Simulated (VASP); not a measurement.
Here is a VASP 6.6.1 calculation.

Contents of INCAR:

```
SYSTEM = CdS
  PREC = Accurate
  ENCUT = 500
  EDIFF = 1E-6
  ISMEAR = 0
  SIGMA = 0.01
  LREAL = .FALSE.
  LASPH = .TRUE.
  NELM = 120
  ALGO = Normal
  ISIF = 2
  LWAVE = .FALSE.
  LCHARG = .FALSE.
  GGA = PE
  NBANDS = 16
  GGA_COMPAT = .FALSE.
```

KPOINTS

```
Automatic mesh
0
G
  8 8 8
  0 0 0
```

Contents of POSCAR:

```
CdS
1.0
    0.0000000000      2.9828355610      2.9828355610
    2.9828355610      0.0000000000      2.9828355610
    2.9828355610      2.9828355610      0.0000000000
Cd S
1 1
Direct
    0.0000000000      0.0000000000      0.0000000000
    0.2500000000      0.2500000000      0.2500000000
```

Potentials or basis: VASP PAW PBE potentials, release 64 (Cd, S).

Run with:

```sh
$ cat potpaw_PBE.64/Cd/POTCAR potpaw_PBE.64/S/POTCAR > POTCAR
$ mpirun -np 1 vasp_std > vasp.out
```

Problem. Predict the pressure.

Solution. -0.8 GPa.

Problem. Predict the band gap on the k mesh.

Solution. 1.00 eV.

Time and hardware: the PBE single point behind this (2 atoms in its input) took 26 s of wall time on one MPI rank of Intel Xeon 8481C. The host was shared with other jobs, which can slow a run.
